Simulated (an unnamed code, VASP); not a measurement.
**Two plane-wave programs on CuO**

The input INCAR:

```
SYSTEM = CuO
  PREC = Accurate
  ENCUT = 1340
  EDIFF = 1E-6
  ISMEAR = -1
  SIGMA = 0.05
  LREAL = .FALSE.
  LASPH = .TRUE.
  NELM = 120
  ALGO = Normal
  ISIF = 2
  LWAVE = .FALSE.
  LCHARG = .TRUE.
  GGA = PE
  LELF = .TRUE.
  LVHAR = .TRUE.
  NBANDS = 33
  GGA_COMPAT = .FALSE.
```

File KPOINTS:

```
Automatic mesh
0
G
  8 8 6
  0 0 0
```

File POSCAR:

```
CuO
1.0
    3.1106712801      0.0000000000      0.0000000000
    0.0000000000      3.1106712801      0.0000000000
    0.0000000000      0.0000000000      4.5546168319
Cu O
2 2
Direct
    0.0000000000      0.0000000000      0.0000000000
    0.5000000000      0.5000000000      0.0000000000
    0.5000000000      0.0000000000      0.2670000000
    0.0000000000      0.5000000000      0.7330000000
```

File input.yaml:

```yaml
crystal:
  lattice:
    - [3.1106712801, 0.0, 0.0]
    - [0.0, 3.1106712801, 0.0]
    - [0.0, 0.0, 4.5546168319]
  atoms:
    - { symbol: Cu, position: [0.0, 0.0, 0.0] }
    - { symbol: Cu, position: [0.5, 0.5, 0.0] }
    - { symbol: O, position: [0.5, 0.0, 0.267] }
    - { symbol: O, position: [0.0, 0.5, 0.733] }
hamiltonian:
  xc: pbe
  pseudopotentials: { kind: paw }
kpoints:
  mp_grid: { grid: [8, 8, 6] }
scf:
  occupations: { method: fermi_dirac, width: 0.05 }
output:
  forces: true
  stress: true
  eigenvalues: true
  write_density: true
  write_potential: true
  elf: true
  volumetric_format: npy
```

Alike in both runs: task single point; functional PBE; k mesh 8 × 8 × 6; occupations fermi-dirac, width 0.05 eV; no spin polarisation.

|  | VASP | unnamed code |
| --- | --- | --- |
| version | VASP 6.6.1 | unnamed code |
| potentials or method | VASP PAW PBE potentials, release 64 (Cu_sv_GW, O_h) | unnamed-code PAW |
| plane-wave cutoff (eV) | 1340 | 420 |
| valence electrons in the cell | 50 | 50 |

VASP gave:

| Quantity | Value |
| --- | --- |
| gap on the k mesh at the Fermi level (eV) | none |
| rms of the force components (eV/Å) | 0.030 |

Question: What did the unnamed code give for the same quantities?

Answer: gap on the k mesh at the Fermi level (eV): none; rms of the force components (eV/Å): 0.037.

Atom by atom the forces differ by 0.007 eV/Å (rms over components). A gap of «none» marks a metal or a gap that the smearing closes.

Run times:

- unnamed code: 6.4 s of wall time on 2 threads of an AMD EPYC (Zen 3), started by `dft run input.yaml --threads 2 --pin off --max-ram 5632MiB --backend cpu --events-out ev --progress --plain --runs-dir out`.

Each time is that of a single run on a shared host, so it is rough. A run may also have computed things that aren't shown. The unnamed code was a development build.
